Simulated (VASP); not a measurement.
# Sr3Zn (Pm-3m) in VASP: single point with PBEsol

Aim: the single point of Sr3Zn with PBEsol.

All numbers are computed with VASP 6.6.1; they aren't measurements. Logs are shortened: lines on timing, memory, paths and dates and some standing lists are left out, and cuts for length are marked.

## 1. The cell of the first run

Symmetry: Pm-3m, No. 221, cubic system. The conventional cell has a = 5.387 Å, b = 5.387 Å, c = 5.387 Å, α = 90.00°, β = 90.00°, γ = 90.00°. Within 5.0 Å of Sr (site symmetry 4/mmm) lie 8 Sr at 3.81 Å and 4 Zn at 3.81 Å. Zn (site symmetry m-3m) has 12 Sr at 3.81 Å within 5.0 Å.

## 2. Single point, PBEsol

File INCAR:

```
SYSTEM = Sr3Zn
PREC     = Accurate       ! precision mode
ENCUT    = 500            ! plane-wave cutoff, eV
EDIFF    = 1E-6           ! SCF threshold, eV
ISMEAR   = -1             ! smearing method
SIGMA    = 0.1            ! smearing width, eV
LREAL    = .FALSE.        ! projectors in reciprocal space
LASPH    = .TRUE.         ! aspherical terms in the spheres
NELM     = 120            ! most SCF steps
ALGO     = Normal         ! electronic algorithm
ISIF     = 2              ! what is computed and relaxed
LWAVE    = .FALSE.        ! write WAVECAR
LCHARG   = .FALSE.        ! write CHGCAR
GGA      = PS             ! functional
NBANDS   = 29             ! bands
GGA_COMPAT= .FALSE.
```

File KPOINTS:

```
Automatic mesh
0
G
  4 4 4
  0 0 0
```

File POSCAR:

```
Sr3Zn
1.0
    5.3870436805      0.0000000000      0.0000000000
    0.0000000000      5.3870436805      0.0000000000
    0.0000000000      0.0000000000      5.3870436805
Sr Zn
3 1
Direct
    0.5000000000      0.0000000000      0.5000000000
    0.5000000000      0.5000000000      0.0000000000
    0.0000000000      0.5000000000      0.5000000000
    0.0000000000      0.0000000000      0.0000000000
```

Potentials or basis: VASP PAW PBE potentials, release 64 (Sr_sv, Zn).

Started as:

```sh
$ cat potpaw_PBE.64/Sr_sv/POTCAR potpaw_PBE.64/Zn/POTCAR > POTCAR
$ mpirun -np 1 vasp_std > vasp.out
```

OUTCAR:

```text
SYSTEM = Sr3Zn
   PREC = Accurate
   ENCUT = 500
   EDIFF = 1E-6
   ISMEAR = -1
   LREAL = .FALSE.
   LASPH = .TRUE.
   NELM = 120
   ISIF = 2
   GGA = PS

 ion  position               nearest neighbor table
   1  0.500  0.000  0.500-   2 3.81   3 3.81   4 3.81   2 3.81   4 3.81   2 3.81   3 3.81   2 3.81
                             3 3.81   4 3.81   4 3.81   3 3.81
   2  0.500  0.500  0.000-   1 3.81   3 3.81   4 3.81   1 3.81   3 3.81   1 3.81   4 3.81   1 3.81
                             3 3.81   4 3.81   3 3.81   4 3.81
   3  0.000  0.500  0.500-   1 3.81   2 3.81   4 3.81   2 3.81   4 3.81   1 3.81   4 3.81   4 3.81
                             1 3.81   2 3.81   2 3.81   1 3.81
   4  0.000  0.000  0.000-   1 3.81   2 3.81   3 3.81   1 3.81   3 3.81   2 3.81   3 3.81   3 3.81
                             1 3.81   2 3.81   1 3.81   2 3.81

  LATTYP: Found a simple cubic cell.
 ALAT       =     5.3870436805

  Lattice vectors:

 A1 = (   5.3870436805,   0.0000000000,   0.0000000000)
 A2 = (   0.0000000000,   5.3870436805,   0.0000000000)
 A3 = (   0.0000000000,   0.0000000000,   5.3870436805)

Analysis of symmetry for initial positions (statically):
=====================================================================
 Subroutine PRICEL returns:
 Original cell was already a primitive cell.

 Routine SETGRP: Setting up the symmetry group for a
 simple cubic supercell.

 Subroutine GETGRP returns: Found 48 space group operations
 (whereof 48 operations were pure point group operations)
 out of a pool of 48 trial point group operations.

The static configuration has the point symmetry O_h .

Analysis of symmetry for dynamics (positions and initial velocities):
=====================================================================
 Subroutine PRICEL returns:
 Original cell was already a primitive cell.

 Routine SETGRP: Setting up the symmetry group for a
 simple cubic supercell.

 Subroutine GETGRP returns: Found 48 space group operations
 (whereof 48 operations were pure point group operations)
 out of a pool of 48 trial point group operations.

The dynamic configuration has the point symmetry O_h .

 Subroutine INISYM returns: Found 48 space group operations
 (whereof 48 operations are pure point group operations),
 and found     1 'primitive' translations

----------------------------------------------------------------------------------------

                                     Primitive cell

  volume of cell :     156.3333

  direct lattice vectors                    reciprocal lattice vectors
     5.387043680  0.000000000  0.000000000     0.185630572  0.000000000  0.000000000
     0.000000000  5.387043680  0.000000000     0.000000000  0.185630572  0.000000000
     0.000000000  0.000000000  5.387043680     0.000000000  0.000000000  0.185630572

  length of vectors
     5.387043680  5.387043680  5.387043680     0.185630572  0.185630572  0.185630572

  position of ions in fractional coordinates (direct lattice)
     0.500000000  0.000000000  0.500000000
     0.500000000  0.500000000  0.000000000
     0.000000000  0.500000000  0.500000000
     0.000000000  0.000000000  0.000000000

  ion indices of the primitive-cell ions
   primitive index   ion index
                 1           1
                 2           2
                 3           3
                 4           4

----------------------------------------------------------------------------------------

 KPOINTS: Automatic mesh

Automatic generation of k-mesh.
 Grid dimensions read from file:
 generate k-points for:    4    4    4

 Generating k-lattice:

  Cartesian coordinates                     Fractional coordinates (reciprocal lattice)
     0.046407643  0.000000000  0.000000000     0.250000000  0.000000000  0.000000000
     0.000000000  0.046407643  0.000000000     0.000000000  0.250000000  0.000000000
     0.000000000  0.000000000  0.046407643     0.000000000  0.000000000  0.250000000

  Length of vectors
     0.046407643  0.046407643  0.046407643

  Shift w.r.t. Gamma in fractional coordinates (k-lattice)
     0.000000000  0.000000000  0.000000000

 Subroutine IBZKPT returns following result:
 ===========================================

 Found     10 irreducible k-points:

 Following reciprocal coordinates:
            Coordinates               Weight
  0.000000  0.000000  0.000000      1.000000
  0.250000  0.000000  0.000000      6.000000
  0.500000  0.000000  0.000000      3.000000
  0.250000  0.250000  0.000000     12.000000
  0.500000  0.250000  0.000000     12.000000
  0.500000  0.500000  0.000000      3.000000
  0.250000  0.250000  0.250000      8.000000
  0.500000  0.250000  0.250000     12.000000
  0.500000  0.500000  0.250000      6.000000
  0.500000  0.500000  0.500000      1.000000
   k-points           NKPTS =     10   k-points in BZ     NKDIM =     10   number of bands    NBANDS=     29
   number of dos      NEDOS =    301   number of ions     NIONS =      4
   total plane-waves  NPLWV =  64000
   dimension x,y,z NGX =    40 NGY =   40 NGZ =   40
   dimension x,y,z NGXF=    80 NGYF=   80 NGZF=   80
   ions per type =               3   1
   NGX,Y,Z   is equivalent  to a cutoff of  12.34, 12.34, 12.34 a.u.
   NGXF,Y,Z  is equivalent  to a cutoff of  24.69, 24.69, 24.69 a.u.
 SYSTEM =  Sr3Zn
   PREC   = accura    normal or accurate (medium, high low for compatibility)
   ISTART =      0    job   : 0-new  1-cont  2-samecut
   ICHARG =      2    charge: 1-file 2-atom 10-const
   ISPIN  =      1    spin polarized calculation?
   LNONCOLLINEAR =      F non collinear calculations
   LSORBIT =      F    spin-orbit coupling
   LASPH  =      T    aspherical Exc in radial PAW
   ENCUT  =  500.0 eV  36.75 Ry    6.06 a.u.   9.82  9.82  9.82*2*pi/ulx,y,z
   NELM   =    120;   NELMIN=  2; NELMDL= -5     # of ELM steps
   EDIFF  = 0.1E-05   stopping-criterion for ELM
   LREAL  =      F    real-space projection
[... 7 lines left out ...]
   TEBEG  =    0.0;   TEEND  =   0.0 temperature during run
   PSTRESS=    0.0 pullay stress
   NELECT =      42.0000    total number of electrons
   NUPDOWN=      -1.0000    fix difference up-down
   EMIN   =  10.00;   EMAX   =-10.00  energy-range for DOS
   EFERMI =   0.00;   METHOD = LEGACY
   ISMEAR =    -1;   SIGMA  =   0.10  broadening in eV -4-tet -1-fermi 0-gaus
   EFERMI_NEDOS =   21; number of points for ismear=-14 and -15
   IALGO  =     38    algorithm
   IMIX   =      4    mixing-type and parameters
     AMIX     =   0.40;   BMIX     =  1.00
     AMIX_MAG =   1.60;   BMIX_MAG =  1.00
  volume/ion in A,a.u.               =      39.08       263.75
  Fermi-wavevector in a.u.,A,eV,Ry     =   1.056349  1.996210 15.182377  1.115873
  Thomas-Fermi vector in A             =   2.191581
   LORBIT       =      0    0 simple, 1 ext, 2 COOP (PROOUT), +10 PAW based schemes
   GGA     = PS    functional components
   LHFCALC =     F    Hartree Fock is set to
   AEXX    =    0.0000 exact exchange contribution
   IVDW    =     0    specifies the selected vdW correction
   LEPSILON=     F    determine dielectric tensor
   LRPA    =     F    only Hartree local field effects (RPA)
 non-spin polarized calculation
  energy-cutoff  :      500.00
  volume of cell :      156.33
 maximum number of plane-waves:      3984
 NGX is ok and might be reduce to    40

 number of electron      42.0000023 magnetization

 Free energy of the ion-electron system (eV)
  ---------------------------------------------------
  ext. energy  EPLUGINS =         0.00000000
  ---------------------------------------------------
  free energy    TOTEN  =        -6.77094650 eV

  energy without entropy =       -6.60697898  energy(sigma->0) =       -6.68896274

 E-fermi :   1.9466     XC(G=0):  -8.3450

 val. band max:        1.9063797818   @ k =   0.5000   0.5000   0.5000
 cond. band min:       1.9573379363   @ k =   0.5000   0.2500   0.2500
 fundamental gap:      0.0509581545
 Fermi energy:         1.9465548772

 k-point     1 :       0.0000    0.0000    0.0000
  band No.  band energies     occupation
      1     -34.2695      2.00000
      2     -34.2058      2.00000
      3     -34.2058      2.00000
      4     -16.4822      2.00000
      5     -16.4822      2.00000
      6     -16.4822      2.00000
[... 21 lines left out ...]
     28       4.7978      0.00000
     29       5.7483      0.00000

 k-point     2 :       0.2500    0.0000    0.0000
  band No.  band energies     occupation
      1     -34.2614      2.00000
      2     -34.2139      2.00000
      3     -34.2057      2.00000
      4     -16.4507      2.00000
      5     -16.4507      2.00000
      6     -16.4316      2.00000
[... 21 lines left out ...]
     28       4.7128      0.00000
     29       5.2618      0.00000

 k-point     3 :       0.5000    0.0000    0.0000
  band No.  band energies     occupation
      1     -34.2482      2.00000
      2     -34.2270      2.00000
      3     -34.2057      2.00000
      4     -16.4079      2.00000
      5     -16.4079      2.00000
      6     -16.3110      2.00000
[... 21 lines left out ...]
     28       4.4548      0.00000
     29       4.7782      0.00000

 k-point     4 :       0.2500    0.2500    0.0000
  band No.  band energies     occupation
      1     -34.2542      2.00000
      2     -34.2163      2.00000
      3     -34.2103      2.00000
      4     -16.4722      2.00000
      5     -16.4170      2.00000
      6     -16.3570      2.00000
[... 149 lines left out ...]
     28       5.0175      0.00000
     29       5.2682      0.00000

 k-point     9 :       0.5000    0.5000    0.2500
  band No.  band energies     occupation
      1     -34.2267      2.00000
      2     -34.2267      2.00000
      3     -34.2267      2.00000
      4     -16.5662      2.00000
      5     -16.4426      2.00000
      6     -16.3903      2.00000
[... 21 lines left out ...]
     28       4.7997      0.00000
     29       5.0272      0.00000

 k-point    10 :       0.5000    0.5000    0.5000
  band No.  band energies     occupation
      1     -34.2266      2.00000
      2     -34.2266      2.00000
      3     -34.2266      2.00000
      4     -16.6311      2.00000
      5     -16.4415      2.00000
      6     -16.4415      2.00000
[... 21 lines left out ...]
     28       4.4776      0.00000
     29       5.3230      0.00000

------------------------ aborting loop because EDIFF is reached ----------------------------------------

  FORCE on cell =-STRESS in cart. coord.  units (eV):
  Direction    XX          YY          ZZ          XY          YZ          ZX
  --------------------------------------------------------------------------------------
  -------------------------------------------------------------------------------------
  Total       -0.2616222     -0.2616222     -0.2616222     -0.0000000     -0.0000000      0.0000000
  in kB       -2.6812276     -2.6812276     -2.6812276     -0.0000000     -0.0000000      0.0000000
  external PRESSURE =      -2.6812276 kB  Pullay stress =       0.0000000 kB

 VOLUME and BASIS-vectors are now :
 -----------------------------------------------------------------------------
  energy-cutoff  :      500.00
  volume of cell :      156.33
      direct lattice vectors                 reciprocal lattice vectors
     5.387043680  0.000000000  0.000000000     0.185630572  0.000000000  0.000000000
     0.000000000  5.387043680  0.000000000     0.000000000  0.185630572  0.000000000
     0.000000000  0.000000000  5.387043680     0.000000000  0.000000000  0.185630572

 POSITION                                       TOTAL-FORCE (eV/Angst)
 -----------------------------------------------------------------------------------
      2.69352      0.00000      2.69352         0.000000      0.000000      0.000000
      2.69352      2.69352      0.00000         0.000000      0.000000      0.000000
      0.00000      2.69352      2.69352         0.000000      0.000000      0.000000
      0.00000      0.00000      0.00000         0.000000      0.000000      0.000000
 -----------------------------------------------------------------------------------
    total drift:                               -0.000000     -0.000000     -0.000000

  FREE ENERGIE OF THE ION-ELECTRON SYSTEM (eV)
  ---------------------------------------------------
  free  energy   TOTEN  =        -6.7709464981 eV

  energy  without entropy=       -6.6069789757  energy(sigma->0) =       -6.68896274
```

Wall time 55 s (1 thread of Intel Xeon (Emerald Rapids), shared host); peak memory 0.26 GiB.

Results:

| Property | Result |
| --- | --- |
| Free energy | -6.7709 eV |
| Pressure | -0.3 GPa |
| Band gap on the k mesh | zero (bands 21 and 22 overlap by 0.48 eV) |

Caveat: the PAW data sets were made with another functional, which shifts forces and pressure a little.

The gap in the log of VASP goes by the Fermi energy; the results here count the filled bands.